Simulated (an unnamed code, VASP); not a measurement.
**One calculation of InAs, two programs**

```
In As
1.0
     3.03983    0.00000    0.00000
    -1.51992    2.63257    0.00000
     0.00000    0.00000    5.79609
In As
1 1
Direct
  0.00000 0.00000 0.00000
  0.00000 0.00000 0.50000
```

Alike in both runs: functional PBE; k mesh 24 × 24 × 10; occupations gaussian, width 0.1 eV; no spin polarisation.

The unnamed code relaxed the structure, and its values are those at the end. VASP's run is a single point on that final structure, the one shown.

|  | VASP | unnamed code |
| --- | --- | --- |
| version | VASP 6.6.1 | unnamed code |
| potentials or method | VASP PAW PBE potentials, release 64 (In_d, As) | scalar-relativistic, plane waves, PAW |
| plane-wave cutoff (eV) | 520 | 420 |
| valence electrons in the cell | 18 | 28 |

|  | VASP | unnamed code | unnamed code less VASP |
| --- | --- | --- | --- |
| gap on the k mesh at the Fermi level (eV) | none | none | - |
| pressure (GPa) | 0.0 | 0.0 | -0.02 |

A gap of «none» marks a metal or a gap that the smearing closes. With one functional, cell and mesh, what is left measures potentials, basis and numerics. VASP's potentials hold 18 valence electrons a cell and the unnamed code's 28, so a difference there can come from the potentials and not from the codes.

Run times:

- unnamed code: 84 s of wall time on 1 thread of an Arm Neoverse V2, started by `dft run input.yaml --threads 1 --pin off --max-ram 2560MiB --backend cpu --events-out ev --progress --plain --runs-dir out`.

Each run was timed once on a shared host, so it is rough. The unnamed code's time covers its whole relaxation, of 5 steps. The unnamed code was a development build.
